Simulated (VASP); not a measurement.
Input of a VASP 6.6.1 run:

INCAR

```
SYSTEM = C
ALGO = Normal
EDIFF = 1E-6
ENCUT = 600
GGA = PE
GGA_COMPAT = .FALSE.
ISIF = 2
ISMEAR = 0
LASPH = .TRUE.
LCHARG = .FALSE.
LREAL = .FALSE.
LWAVE = .FALSE.
NBANDS = 26
NELM = 120
PREC = Accurate
SIGMA = 0.05
```

Contents of KPOINTS:

```
k-points
0
G
  12 12 4
  0 0 0
```

The input POSCAR:

```
C
1.0
    2.5180642186      0.0000000000      0.0000000000
   -1.2590321093      2.1807075817      0.0000000000
    0.0000000000      0.0000000000      8.3046919353
C
8
Direct
   -0.0726640051     -0.0531937436      0.0929732494
    0.0726640051      0.0531937436      0.5929732494
    0.0726640051      0.0531937436      0.4070267506
   -0.0726640051     -0.0531937436      0.9070267506
    0.2738309736      0.6231079162      0.1555299995
    0.7261690264      0.3768920838      0.6555299995
    0.3928356931      0.7102254172      0.3444700005
    0.6071643069      0.2897745828      0.8444700005
```

Potentials or basis: VASP PAW PBE potentials, release 64 (C).

Launch:

```bash
$ cat potpaw_PBE.64/C/POTCAR > POTCAR
$ mpirun -np 1 vasp_std > vasp.out
```

Problem. Predict the largest force.

Solution. 1.174 eV/Å.

Problem. Estimate the band gap on the k mesh.

Solution. 4.39 eV (least direct gap 5.28 eV).

Problem. Predict the pressure.

Solution. 0.3 GPa.

Forces in eV/Å, atoms in the order of the input:
```
C    0.868  0.791 -0.001
C   -0.868 -0.791 -0.001
C   -0.711 -0.790 -0.005
C    0.711  0.790 -0.005
C    0.518  0.625  0.037
C   -0.518 -0.625  0.037
C   -0.731 -0.625 -0.030
C    0.731  0.625 -0.030
```

Caveat: the cell differs from its parent crystal (atoms displaced along several vibrational modes); forces of over 1 eV/Å act on the atoms, so gaps and moduli don't describe the material at rest. A k mesh can miss the band edges.

Run time: the PBE single point behind this (8 atoms in its input) took 5.4 min of wall time on one MPI rank of virtual AMD Turin. The host was shared, so the time is rough.
